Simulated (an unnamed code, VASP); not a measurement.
SiO2 in VASP and in the unnamed code

```xyz
12
Lattice="4.8757 0.0000 0.0000 0.0000 4.8757 0.0000 0.0000 0.0000 6.7163" Properties=species:S:1:pos:R:3 pbc="T T T"
Si    1.5237    1.5237    0.0000
Si    0.9142    3.9615    1.6791
Si    3.3520    3.3520    3.3582
Si    3.9615    0.9142    5.0372
O     1.1487    0.6187    1.2788
O     1.8191    3.5866    2.9579
O     3.7270    4.2570    4.6369
O     3.0566    1.2891    6.3160
O     3.5866    1.8191    3.7584
O     4.2570    3.7270    2.0794
O     1.2891    3.0566    0.4003
O     0.6187    1.1487    5.4375
```

Alike in both runs: task relaxation of the atoms; functional PBE; k mesh 5 × 5 × 4; occupations fermi-dirac, width 0.02 eV; no spin polarisation.

|  | VASP | unnamed code |
| --- | --- | --- |
| version | VASP 6.6.1 | unnamed code |
| potentials or method | VASP PAW PBE potentials, release 64 (Si, O) | plane-wave PAW, scalar-relativistic |
| plane-wave cutoff (eV) | 520 | 420 |
| valence electrons in the cell | 64 | 64 |

VASP gave:

- gap on the k mesh at the Fermi level, each at its own relaxed structure (eV): 5.71

Question: Which values does the unnamed code return?

Answer: gap on the k mesh at the Fermi level, each at its own relaxed structure (eV): 5.72.

The unnamed code's warnings: stress scf threshold loose.

Run times:

- unnamed code: 18 s of wall time on 1 thread of an Intel Xeon 6975P-C (Granite Rapids), started by `dft run input.yaml --threads 1 --pin off --max-ram 3072MiB --backend cpu --events-out ev --progress --plain --runs-dir out`.

Each run was timed once on a host shared with other jobs, which can slow it. The unnamed code's time covers its whole relaxation, of 5 steps. The unnamed code was a development build. These times show the scale of the cost.
